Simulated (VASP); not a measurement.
# TaAs (I4_1md) in VASP: relaxation of cell and atoms with PBE

Aim: the relaxation of cell and atoms of TaAs with PBE.

Everything below comes from runs of VASP 6.6.1. Logs are shortened: lines on timing, memory, paths and dates and some standing lists are left out, and cuts for length are marked.

## Step 1: The cell of the first run

It takes space group I4_1md (No. 109, tetragonal). Conventional cell: a = 3.444 Å, b = 3.444 Å, c = 11.736 Å, α = 90.00°, β = 90.00°, γ = 90.00°. Within 3.5 Å of Ta (site symmetry 2mm) lie 6 As at 2.61 to 2.62 Å and 8 Ta at 3.40 to 3.44 Å. Within 3.5 Å of As (site symmetry 2mm) lie 6 Ta at 2.61 to 2.62 Å and 8 As at 3.40 to 3.44 Å.

## Step 2: Relaxation of cell and atoms, PBE

File INCAR:

```
SYSTEM = TaAs
ALGO = Normal
EDIFF = 1E-7
EDIFFG = -0.01
ENCUT = 500
GGA = PE
GGA_COMPAT = .False.
IBRION = 2
ISIF = 3
ISMEAR = 0
LASPH = .True.
LCHARG = .False.
LREAL = .False.
LWAVE = .False.
NELM = 120
NELMIN = 4
NSW = 100
PREC = Accurate
SIGMA = 0.1
```

File KPOINTS:

```
k-points
0
Gamma
  18 18 18
  0 0 0
```

File POSCAR:

```
TaAs
1.0
   -1.7218133622      1.7218133622      5.8679415361
    1.7218133622     -1.7218133622      5.8679415361
    1.7218133622      1.7218133622     -5.8679415361
Ta As
2 2
Direct
    0.4999673000      0.9999673000      0.5000000000
    0.7499673000      0.7499673000      0.0000000000
    0.0826321200      0.5826321200      0.5000000000
    0.3326321200      0.3326321200      0.0000000000
```

Potentials or basis: VASP PAW PBE potentials, release 64 (Ta_pv, As).

Command:

```console
$ cat potpaw_PBE.64/Ta_pv/POTCAR potpaw_PBE.64/As/POTCAR > POTCAR
$ mpirun -np 1 vasp_std > vasp.out
```

OUTCAR:

```text
SYSTEM = TaAs
   EDIFF = 1E-7
   EDIFFG = -0.01
   ENCUT = 500
   GGA = PE
   IBRION = 2
   ISIF = 3
   ISMEAR = 0
   LASPH = .True.
   LREAL = .False.
   NELM = 120
   NELMIN = 4
   NSW = 100
   PREC = Accurate

 ion  position               nearest neighbor table
   1  0.500  1.000  0.500-   4 2.61   4 2.61   3 2.62   3 2.62   3 2.62   3 2.62   2 3.40   2 3.40
                             2 3.40   2 3.40
   2  0.750  0.750  0.000-   3 2.61   3 2.61   4 2.62   4 2.62   4 2.62   4 2.62   1 3.40   1 3.40
                             1 3.40   1 3.40
   3  0.083  0.583  0.500-   2 2.61   2 2.61   1 2.62   1 2.62   1 2.62   1 2.62
   4  0.333  0.333  0.000-   1 2.61   1 2.61   2 2.62   2 2.62   2 2.62   2 2.62

  LATTYP: Found a body centered tetragonal cell.
 ALAT       =     3.4436267244
 C/A-ratio  =     3.4080009279

  Lattice vectors:

 A1 = (  -1.7218133622,   1.7218133622,   5.8679415361)
 A2 = (   1.7218133622,  -1.7218133622,   5.8679415361)
 A3 = (   1.7218133622,   1.7218133622,  -5.8679415361)

Analysis of symmetry for initial positions (statically):
=====================================================================
 Subroutine PRICEL returns:
 Original cell was already a primitive cell.

 Routine SETGRP: Setting up the symmetry group for a
 body centered tetragonal supercell.

 Subroutine GETGRP returns: Found  8 space group operations
 (whereof  4 operations were pure point group operations)
 out of a pool of 16 trial point group operations.

The static configuration has the point symmetry C_2v.
 The point group associated with its full space group is C_4v.

Analysis of symmetry for dynamics (positions and initial velocities):
=====================================================================
 Subroutine PRICEL returns:
 Original cell was already a primitive cell.

 Routine SETGRP: Setting up the symmetry group for a
 body centered tetragonal supercell.

 Subroutine GETGRP returns: Found  8 space group operations
 (whereof  4 operations were pure point group operations)
 out of a pool of 16 trial point group operations.

The dynamic configuration has the point symmetry C_2v.
 The point group associated with its full space group is C_4v.

 Subroutine INISYM returns: Found  8 space group operations
 (whereof  4 operations are pure point group operations),
 and found     1 'primitive' translations

----------------------------------------------------------------------------------------
[... 105 lines left out ...]
   POTIM  = 0.5000    time-step for ionic-motion
   TEBEG  =    0.0;   TEEND  =   0.0 temperature during run
   PSTRESS=    0.0 pullay stress
   NELECT =      32.0000    total number of electrons
   NUPDOWN=      -1.0000    fix difference up-down
   EMIN   =  10.00;   EMAX   =-10.00  energy-range for DOS
   EFERMI =   0.00;   METHOD = LEGACY
   ISMEAR =     0;   SIGMA  =   0.10  broadening in eV -4-tet -1-fermi 0-gaus
   EFERMI_NEDOS =   21; number of points for ismear=-14 and -15
   IALGO  =     38    algorithm
   IMIX   =      4    mixing-type and parameters
     AMIX     =   0.40;   BMIX     =  1.00
     AMIX_MAG =   1.60;   BMIX_MAG =  1.00
  volume/ion in A,a.u.               =      17.40       117.40
  Fermi-wavevector in a.u.,A,eV,Ry     =   1.263627  2.387909 21.725142  1.596753
  Thomas-Fermi vector in A             =   2.396974
   LORBIT       =      0    0 simple, 1 ext, 2 COOP (PROOUT), +10 PAW based schemes
   GGA     = PE    functional components
   LHFCALC =     F    Hartree Fock is set to
   AEXX    =    0.0000 exact exchange contribution
   IVDW    =     0    specifies the selected vdW correction
   LEPSILON=     F    determine dielectric tensor
   LRPA    =     F    only Hartree local field effects (RPA)
 conjugate gradient relaxation of ions
 non-spin polarized calculation
 Gauss-broadening in eV      SIGMA  =   0.10
  energy-cutoff  :      500.00
  volume of cell :       69.59
 maximum number of plane-waves:      1788
   NGX = 23   NGY = 23   NGZ = 23

--------------------------------------- Ionic step        1  -------------------------------------------

 number of electron      32.0000002 magnetization

 Free energy of the ion-electron system (eV)
  ---------------------------------------------------
  ext. energy  EPLUGINS =         0.00000000
  ---------------------------------------------------
  free energy    TOTEN  =       -35.10918193 eV

  energy without entropy =      -35.10751256  energy(sigma->0) =      -35.10834724

------------------------ aborting loop because EDIFF is reached ----------------------------------------

  FORCE on cell =-STRESS in cart. coord.  units (eV):
  Direction    XX          YY          ZZ          XY          YZ          ZX
  --------------------------------------------------------------------------------------
  -------------------------------------------------------------------------------------
  Total        1.2893743      1.2893743      0.7723723      0.0000000      0.0000000      0.0000000
  in kB       29.6873656     29.6873656     17.7835862      0.0000000      0.0000000      0.0000000
  external PRESSURE =      25.7194391 kB  Pullay stress =       0.0000000 kB
[... 215 lines left out ...]
--------------------------------------- Ionic step        7  -------------------------------------------

 number of electron      32.0000002 magnetization

 Free energy of the ion-electron system (eV)
  ---------------------------------------------------
  ext. energy  EPLUGINS =         0.00000000
  ---------------------------------------------------
  free energy    TOTEN  =       -35.11773157 eV

  energy without entropy =      -35.11604728  energy(sigma->0) =      -35.11688942

 E-fermi :   6.8401     XC(G=0): -11.8427

 val. band max:        6.8285941472   @ k =  -0.3333   0.4444   0.3333
 cond. band min:       6.8410002721   @ k =  -0.1667  -0.4444   0.1667
 fundamental gap:      0.0124061248
 Fermi energy:         6.8400933919

 k-point     1 :       0.0000    0.0000    0.0000
  band No.  band energies     occupation
      1     -28.1624      2.00000
      2     -28.1340      2.00000
      3     -28.1340      2.00000
      4     -27.9894      2.00000
      5     -27.9894      2.00000
      6     -27.9351      2.00000
[... 541 lines left out ...]
     19       8.5115      0.00000
     20       9.2491      0.00000

 [... further k-points ...]

------------------------ aborting loop because EDIFF is reached ----------------------------------------

  FORCE on cell =-STRESS in cart. coord.  units (eV):
  Direction    XX          YY          ZZ          XY          YZ          ZX
  --------------------------------------------------------------------------------------
  -------------------------------------------------------------------------------------
  Total       -0.0340327     -0.0340327     -0.0346301      0.0000000      0.0000000      0.0000000
  in kB       -0.7728431     -0.7728431     -0.7864086      0.0000000      0.0000000      0.0000000
  external PRESSURE =      -0.7773649 kB  Pullay stress =       0.0000000 kB
[... 19 lines left out ...]
  FREE ENERGIE OF THE ION-ELECTRON SYSTEM (eV)
  ---------------------------------------------------
  free  energy   TOTEN  =       -35.1177315685 eV

  energy  without entropy=      -35.1160472806  energy(sigma->0) =      -35.11688942

 reached required accuracy - stopping structural energy minimisation
```

Run time: 59 min. Hardware: 1 thread of AMD EPYC 9R45 (Zen 5), shared host; peak memory 0.79 GiB.

What came out:

```yaml
Free_energy: -35.1177 eV
Relaxed_volume: 17.64 Å³/atom
Relaxed_cell: a = 6.362 Å, b = 6.362 Å, c = 6.362 Å, α = 148.38°, β = 148.38°, γ = 45.32°
Space_group_after_relaxing_to_0.1_Å: I4_1md (No. 109)
Energy_gained_by_relaxing: 2.1 meV/atom
Ionic_steps: 7
Pressure_after_relaxing: -0.1 GPa
Largest_force_after_relaxing: 0.004 eV/Å
Band_gap_on_the_k_mesh: zero (bands 16 and 17 overlap by 0.02 eV)
```

Forces on the atoms (eV/Å):
```
Ta   0.000  0.000 -0.004
Ta   0.000  0.000 -0.004
As   0.000  0.000  0.004
As   0.000  0.000  0.004
```

Step by step:
| step | energy change (eV) | largest force (eV/Å) | pressure (GPa) | volume (Å³) |
| --- | --- | --- | --- | --- |
| 1 | 0.0000 | 0.0252 | 2.57 | 69.59 |
| 2 | 0.0190 | 0.0157 | -4.48 | 72.43 |
| 3 | -0.0082 | 0.0228 | -0.07 | 70.58 |
| 4 | -0.0082 | 0.0229 | -0.01 | 70.56 |
| 5 | -0.0085 | 0.0159 | 0.02 | 70.53 |
| 6 | -0.0085 | 0.0101 | 0.04 | 70.51 |
| 7 | -0.0085 | 0.0038 | -0.08 | 70.55 |

Final structure:
```
Ta As
1.0
    -1.73329    1.73329    5.87098
     1.73329   -1.73329    5.87098
     1.73329    1.73329   -5.87098
Ta As
2 2
Direct
  0.50020 0.00020 0.50000
  0.75020 0.75020 0.00000
  0.08240 0.58240 0.50000
  0.33240 0.33240 0.00000
```

Levels at points of the mesh, in eV from the Fermi level:
```
           k point  band 13  band 14  band 15  band 16  band 17  band 18  band 19  band 20
(0.00, 0.00, 0.00)    -2.30    -1.89    -1.63    -1.63     0.87     1.53     2.32     3.02
(0.50, 0.00, 0.00)    -2.43    -2.28    -1.52    -0.25     0.12     1.36     2.22     2.40
(0.50, 0.50, 0.00)    -3.15    -3.15    -1.12    -1.12     2.72     2.72     3.00     3.00
(0.50, 0.50, 0.50)    -2.74    -2.74    -0.96    -0.96     1.18     1.18     2.26     2.26
```

Caveat: spin-orbit coupling is left out, which moves the levels of the heavy elements.
